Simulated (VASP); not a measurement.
# Cu in VASP: single point with PBE+U

Aim: the single point of Cu with PBE+U.

All numbers are computed with VASP 6.6.1; they aren't measurements. Logs are shortened: lines on timing, memory, paths and dates and some standing lists are left out, and cuts for length are marked.

**1. The cell of the first run**

The cell holds a slab with vacuum, 4 atoms: a = 2.567 Å, b = 2.567 Å, c = 19.287 Å, α = 90.00°, β = 90.00°, γ = 120.00°.

**2. Single point, PBE+U**

File INCAR:

```
PREC = Accurate
ENCUT = 520
EDIFF = 1E-6
ISMEAR = -1
SIGMA = 0.1
LREAL = False
LASPH = True
NELM = 200
ALGO = Normal
ISIF = 2
LWAVE = False
LCHARG = False
LMAXMIX = 4
LDAU = True
LDAUTYPE = 2
LDAUL = 2
LDAUU = 3
LDAUJ = 0
LDAUPRINT = 1
GGA = PE
NBANDS = 30
GGA_COMPAT = False
NELMDL = -8
```

File KPOINTS:

```
Automatic mesh
0
Gamma
  8 8 1
```

File POSCAR:

```
Cu
1.0
    2.5667980000      0.0000000000      0.0000000000
   -1.2833990000      2.2229120000      0.0000000000
    0.0000000000      0.0000000000     19.2873440000
Cu
4
Direct
    0.0000000000      0.0000000000      0.3370090000
    0.3333330000      0.6666670000      0.4456700000
    0.6666670000      0.3333330000      0.5543300000
    0.0000000000      0.0000000000      0.6629910000
```

Potentials or basis: VASP PAW PBE potentials, release 64 (Cu).

Run with:

```
$ cat potpaw_PBE.64/Cu/POTCAR > POTCAR
$ mpirun -np 1 vasp_std > vasp.out
```

OUTCAR:

```text
PREC = Accurate
   ENCUT = 520
   EDIFF = 1E-6
   ISMEAR = -1
   LREAL = False
   LASPH = True
   NELM = 200
   ISIF = 2
   GGA = PE
   NELMDL = -8

 ion  position               nearest neighbor table
   1  0.000  0.000  0.337-   2 2.57   2 2.57   2 2.57
   2  0.333  0.667  0.446-   3 2.57   3 2.57   3 2.57   1 2.57   1 2.57   1 2.57
   3  0.667  0.333  0.554-   2 2.57   2 2.57   2 2.57   4 2.57   4 2.57   4 2.57
   4  0.000  0.000  0.663-   3 2.57   3 2.57   3 2.57

  LATTYP: Found a hexagonal cell.
 ALAT       =     2.5667980000
 C/A-ratio  =     7.5141651193

  Lattice vectors:

 A1 = (   2.5667980000,   0.0000000000,   0.0000000000)
 A2 = (  -1.2833990000,   2.2229120000,   0.0000000000)
 A3 = (   0.0000000000,   0.0000000000,  19.2873440000)

Analysis of symmetry for initial positions (statically):
=====================================================================
 Subroutine PRICEL returns:
 Original cell was already a primitive cell.

 Routine SETGRP: Setting up the symmetry group for a
 hexagonal supercell.

 Subroutine GETGRP returns: Found 12 space group operations
 (whereof 12 operations were pure point group operations)
 out of a pool of 24 trial point group operations.

The static configuration has the point symmetry D_3d.

Analysis of symmetry for dynamics (positions and initial velocities):
=====================================================================
 Subroutine PRICEL returns:
 Original cell was already a primitive cell.

 Routine SETGRP: Setting up the symmetry group for a
 hexagonal supercell.

 Subroutine GETGRP returns: Found 12 space group operations
 (whereof 12 operations were pure point group operations)
 out of a pool of 24 trial point group operations.

The dynamic configuration has the point symmetry D_3d.

 Subroutine INISYM returns: Found 12 space group operations
 (whereof 12 operations are pure point group operations),
 and found     1 'primitive' translations

----------------------------------------------------------------------------------------

                                     Primitive cell

  volume of cell :     110.0491

  direct lattice vectors                    reciprocal lattice vectors
     2.566798000  0.000000000  0.000000000     0.389590455  0.224930182  0.000000000
    -1.283399000  2.222912000  0.000000000     0.000000000  0.449860363  0.000000000
     0.000000000  0.000000000 19.287344000     0.000000000  0.000000000  0.051847471

  length of vectors
     2.566798000  2.566797762 19.287344000     0.449860322  0.449860363  0.051847471

  position of ions in fractional coordinates (direct lattice)
     0.000000000  0.000000000  0.337009000
     0.333333000  0.666667000  0.445670000
     0.666667000  0.333333000  0.554330000
     0.000000000  0.000000000  0.662991000

  ion indices of the primitive-cell ions
   primitive index   ion index
                 1           1
                 2           2
                 3           3
                 4           4

----------------------------------------------------------------------------------------

 KPOINTS: Automatic mesh

Automatic generation of k-mesh.
 Grid dimensions read from file:
 generate k-points for:    8    8    1

 Generating k-lattice:

  Cartesian coordinates                     Fractional coordinates (reciprocal lattice)
     0.048698807  0.028116273  0.000000000     0.125000000 -0.000000000  0.000000000
     0.000000000  0.056232545  0.000000000     0.000000000  0.125000000  0.000000000
     0.000000000  0.000000000  0.051847471     0.000000000  0.000000000  1.000000000

  Length of vectors
     0.056232540  0.056232545  0.051847471

  Shift w.r.t. Gamma in fractional coordinates (k-lattice)
     0.000000000  0.000000000  0.000000000

 Subroutine IBZKPT returns following result:
 ===========================================

 Found     10 irreducible k-points:

 Following reciprocal coordinates:
            Coordinates               Weight
  0.000000  0.000000  0.000000      1.000000
  0.125000  0.000000  0.000000      6.000000
  0.250000  0.000000  0.000000      6.000000
  0.375000  0.000000  0.000000      6.000000
  0.500000  0.000000  0.000000      3.000000
  0.125000  0.125000  0.000000      6.000000
  0.250000  0.125000  0.000000     12.000000
  0.375000  0.125000  0.000000     12.000000
  0.250000  0.250000  0.000000      6.000000
  0.375000  0.250000  0.000000      6.000000
   k-points           NKPTS =     10   k-points in BZ     NKDIM =     10   number of bands    NBANDS=     30
   number of dos      NEDOS =    301   number of ions     NIONS =      4
   total plane-waves  NPLWV =  57600
   dimension x,y,z NGX =    20 NGY =   20 NGZ =  144
   dimension x,y,z NGXF=    40 NGYF=   40 NGZF=  288
   ions per type =               4
   NGX,Y,Z   is equivalent  to a cutoff of  12.95, 12.95, 12.41 a.u.
   NGXF,Y,Z  is equivalent  to a cutoff of  25.91, 25.91, 24.82 a.u.
 SYSTEM =  unknown system
   PREC   = accura    normal or accurate (medium, high low for compatibility)
   ISTART =      0    job   : 0-new  1-cont  2-samecut
   ICHARG =      2    charge: 1-file 2-atom 10-const
   ISPIN  =      1    spin polarized calculation?
   LNONCOLLINEAR =      F non collinear calculations
   LSORBIT =      F    spin-orbit coupling
   LASPH  =      T    aspherical Exc in radial PAW
   ENCUT  =  520.0 eV  38.22 Ry    6.18 a.u.   4.77  4.77 35.86*2*pi/ulx,y,z
   NELM   =    200;   NELMIN=  2; NELMDL= -8     # of ELM steps
   EDIFF  = 0.1E-05   stopping-criterion for ELM
   LREAL  =      F    real-space projection
   EDIFFG = 0.1E-04   stopping-criterion for IOM
   NSW    =      0    number of steps for IOM
   IBRION =     -1    ionic relax: 0-MD 1-quasi-New 2-CG
   NFREE  =      0    steps in history (QN), initial steepest desc. (CG)
   ISIF   =      2    stress and relaxation
   ISYM   =      2    0-nonsym 1-usesym 2-fastsym
   POTIM  = 0.5000    time-step for ionic-motion
   TEBEG  =    0.0;   TEEND  =   0.0 temperature during run
   PSTRESS=    0.0 pullay stress
   NELECT =      44.0000    total number of electrons
   NUPDOWN=      -1.0000    fix difference up-down
   EMIN   =  10.00;   EMAX   =-10.00  energy-range for DOS
   EFERMI =   0.00;   METHOD = LEGACY
   ISMEAR =    -1;   SIGMA  =   0.10  broadening in eV -4-tet -1-fermi 0-gaus
   EFERMI_NEDOS =   21; number of points for ismear=-14 and -15
   IALGO  =     38    algorithm
   IMIX   =      4    mixing-type and parameters
     AMIX     =   0.40;   BMIX     =  1.00
     AMIX_MAG =   1.60;   BMIX_MAG =  1.00
  volume/ion in A,a.u.               =      27.51       185.66
  Fermi-wavevector in a.u.,A,eV,Ry     =   1.206045  2.279095 19.790287  1.454545
  Thomas-Fermi vector in A             =   2.341724
   LORBIT       =      0    0 simple, 1 ext, 2 COOP (PROOUT), +10 PAW based schemes
 LDA+U is selected, type is set to LDAUTYPE =  2
   angular momentum for each species LDAUL =     2
   U (eV)           for each species LDAUU =   3.0
   J (eV)           for each species LDAUJ =   0.0
   GGA     = PE    functional components
   LHFCALC =     F    Hartree Fock is set to
   AEXX    =    0.0000 exact exchange contribution
   IVDW    =     0    specifies the selected vdW correction
   LEPSILON=     F    determine dielectric tensor
   LRPA    =     F    only Hartree local field effects (RPA)
 non-spin polarized calculation
  energy-cutoff  :      520.00
  volume of cell :      110.05
 maximum number of plane-waves:      2988
 NGX is ok and might be reduce to    20

atom =   1  type =  1  l = 2

 onsite density matrix

spin component  1
[... 116 lines left out ...]
  o =  0.9233  v = -0.0000 -0.2588  0.0000  0.0000  0.9659  0.0000  0.0000  0.0000  0.0000  0.0000      0.0000  0.0000  0.0000  0.0000  0.0000  0.0000  0.0000  0.0000  0.0000  0.0000
  o =  0.9233  v =  0.0000  0.0000  0.0000  0.0000  0.0000 -0.0000 -0.2588  0.0000  0.0000  0.9659      0.0000  0.0000  0.0000  0.0000  0.0000  0.0000  0.0000  0.0000  0.0000  0.0000
  o =  0.9233  v =  0.9659 -0.0000  0.0000 -0.2588  0.0000  0.0000  0.0000  0.0000  0.0000  0.0000      0.0000  0.0000  0.0000  0.0000  0.0000  0.0000  0.0000  0.0000  0.0000  0.0000
  o =  0.9233  v =  0.0000  0.0000  0.0000  0.0000  0.0000  0.9659 -0.0000  0.0000 -0.2588  0.0000      0.0000  0.0000  0.0000  0.0000  0.0000  0.0000  0.0000  0.0000  0.0000  0.0000
  o =  0.9364  v =  0.0000  0.0000  1.0000 -0.0000 -0.0000  0.0000  0.0000  0.0000  0.0000  0.0000      0.0000  0.0000  0.0000  0.0000  0.0000  0.0000  0.0000  0.0000  0.0000  0.0000
  o =  0.9364  v =  0.0000  0.0000  0.0000  0.0000  0.0000  0.0000  0.0000  1.0000 -0.0000 -0.0000      0.0000  0.0000  0.0000  0.0000  0.0000  0.0000  0.0000  0.0000  0.0000  0.0000
  o =  0.9375  v =  0.0000  0.0000  0.0000  0.0000  0.0000 -0.0000  0.9659 -0.0000 -0.0000  0.2588      0.0000  0.0000  0.0000  0.0000  0.0000  0.0000  0.0000  0.0000  0.0000  0.0000
  o =  0.9375  v = -0.0000  0.9659 -0.0000 -0.0000  0.2588  0.0000  0.0000  0.0000  0.0000  0.0000      0.0000  0.0000  0.0000  0.0000  0.0000  0.0000  0.0000  0.0000  0.0000  0.0000
  o =  0.9375  v =  0.0000  0.0000  0.0000  0.0000  0.0000 -0.2588 -0.0000  0.0000 -0.9659 -0.0000      0.0000  0.0000  0.0000  0.0000  0.0000  0.0000  0.0000  0.0000  0.0000  0.0000
  o =  0.9375  v = -0.2588 -0.0000  0.0000 -0.9659 -0.0000  0.0000  0.0000  0.0000  0.0000  0.0000      0.0000  0.0000  0.0000  0.0000  0.0000  0.0000  0.0000  0.0000  0.0000  0.0000

 number of electron      44.0000007 magnetization

 Free energy of the ion-electron system (eV)
  ---------------------------------------------------
  ext. energy  EPLUGINS =         0.00000000
  ---------------------------------------------------
  free energy    TOTEN  =        -9.80920503 eV

  energy without entropy =       -9.75663560  energy(sigma->0) =       -9.78292031

 E-fermi :   0.5096     XC(G=0):  -6.4057

 val. band max:        0.3498395401   @ k =   0.3750   0.1250   0.0000
 cond. band min:       0.5403759223   @ k =   0.0000   0.0000   0.0000
 fundamental gap:      0.1905363822
 Fermi energy:         0.5095555678

 k-point     1 :       0.0000    0.0000    0.0000
  band No.  band energies     occupation
      1      -7.9054      2.00000
      2      -6.7250      2.00000
      3      -5.2586      2.00000
      4      -4.7276      2.00000
      5      -2.9434      2.00000
      6      -2.9181      2.00000
[... 319 lines left out ...]
     29       8.5950      0.00000
     30       9.0428      0.00000

------------------------ aborting loop because EDIFF is reached ----------------------------------------

  FORCE on cell =-STRESS in cart. coord.  units (eV):
  Direction    XX          YY          ZZ          XY          YZ          ZX
  --------------------------------------------------------------------------------------
  -------------------------------------------------------------------------------------
  Total       -0.9746427     -0.9746425     -0.6953130      0.0000000      0.0000000      0.0000000
  in kB      -14.1895830    -14.1895795    -10.1228907      0.0000000      0.0000000      0.0000000
  external PRESSURE =     -12.8340178 kB  Pullay stress =       0.0000000 kB

 VOLUME and BASIS-vectors are now :
 -----------------------------------------------------------------------------
  energy-cutoff  :      520.00
  volume of cell :      110.05
      direct lattice vectors                 reciprocal lattice vectors
     2.566798000  0.000000000  0.000000000     0.389590455  0.224930182  0.000000000
    -1.283399000  2.222912000  0.000000000     0.000000000  0.449860363  0.000000000
     0.000000000  0.000000000 19.287344000     0.000000000  0.000000000  0.051847471

 POSITION                                       TOTAL-FORCE (eV/Angst)
 -----------------------------------------------------------------------------------
      0.00000      0.00000      6.50001        -0.000000      0.000000      0.072968
     -0.00000      1.48194      8.59579         0.000000      0.000000      0.104991
      1.28340      0.74097     10.69155        -0.000000     -0.000000     -0.104991
      0.00000      0.00000     12.78734        -0.000000     -0.000000     -0.072968
 -----------------------------------------------------------------------------------
    total drift:                                0.000000     -0.000000      0.000000

  FREE ENERGIE OF THE ION-ELECTRON SYSTEM (eV)
  ---------------------------------------------------
  free  energy   TOTEN  =        -9.8092050284 eV

  energy  without entropy=       -9.7566356014  energy(sigma->0) =       -9.78292031
```

Run time: 32 s. Hardware: 1 thread of Intel Xeon 8481C, shared host; peak memory 0.22 GiB.

Results:

| Item | Value |
| --- | --- |
| Free energy | -9.8092 eV |
| Largest force | 0.105 eV/Å |
| Band gap on the k mesh | zero (bands 22 and 23 overlap by 4.84 eV) |

Forces in eV/Å, atoms in the order of the input:
```
Cu   0.000  0.000  0.073
Cu   0.000  0.000  0.105
Cu   0.000  0.000 -0.105
Cu   0.000  0.000 -0.073
```

Eigenvalues of the final occupation matrices:
| site | spin | trace | eigenvalues |
| --- | --- | --- | --- |
| site 1 d | 1 | 4.66 | 0.92 0.92 0.94 0.94 0.94 |
| site 1 d | 2 | 4.66 | 0.92 0.92 0.94 0.94 0.94 |
| site 2 d | 1 | 4.65 | 0.92 0.93 0.93 0.94 0.94 |
| site 2 d | 2 | 4.65 | 0.92 0.93 0.93 0.94 0.94 |
| site 3 d | 1 | 4.65 | 0.92 0.93 0.93 0.94 0.94 |
| site 3 d | 2 | 4.65 | 0.92 0.93 0.93 0.94 0.94 |
| site 4 d | 1 | 4.66 | 0.92 0.92 0.94 0.94 0.94 |
| site 4 d | 2 | 4.66 | 0.92 0.92 0.94 0.94 0.94 |

Caveat: there is no dipole correction, which matters where the two faces differ; U without spin polarisation on a metal has little footing; the U is typed as a test and isn't derived for this compound.

The gap in the log of VASP goes by the Fermi energy; the results here count the filled bands.